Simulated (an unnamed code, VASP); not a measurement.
# Two plane-wave programs on BN

```
B N
1.0
     2.50884    0.00000    0.00000
    -1.25442    2.17272    0.00000
     0.00000    0.00000   28.00000
B N
1 1
Cartesian
  0.0000 1.4485 14.0000
  1.2544 0.7242 14.0000
```

Alike in both runs: functional PBE; dispersion D3(BJ); k mesh 9 × 9 × 1; occupations gaussian, width 0.1 eV; no spin polarisation.

The unnamed code relaxed the structure, and its values are those at the end. VASP's run is a single point on that final structure, the one shown.

|  | VASP | unnamed code |
| --- | --- | --- |
| version | VASP 6.6.1 | unnamed code |
| potentials or method | VASP PAW PBE potentials, release 64 (B, N), cutoff 520 eV | scalar-relativistic, plane waves, PAW |
| valence electrons in the cell | 8 | 8 |

```csv
,VASP,unnamed code,unnamed code less VASP
gap on the k mesh at the Fermi level (eV),4.67,4.68,+0.003
least direct gap on the mesh (eV),4.67,4.68,+0.003
```

How long it took:

- unnamed code: 14 s of wall time on 1 thread of an Intel Xeon Platinum 8488C (Sapphire Rapids), started by `dft run input.yaml --threads 1 --pin off --max-ram 3072MiB --backend cpu --events-out ev --progress --plain --runs-dir out`.

Each time is that of a single run on a shared host, so it is rough. The unnamed code's time covers its whole relaxation, of 8 steps. The unnamed code was a development build. These times show the scale of the cost.
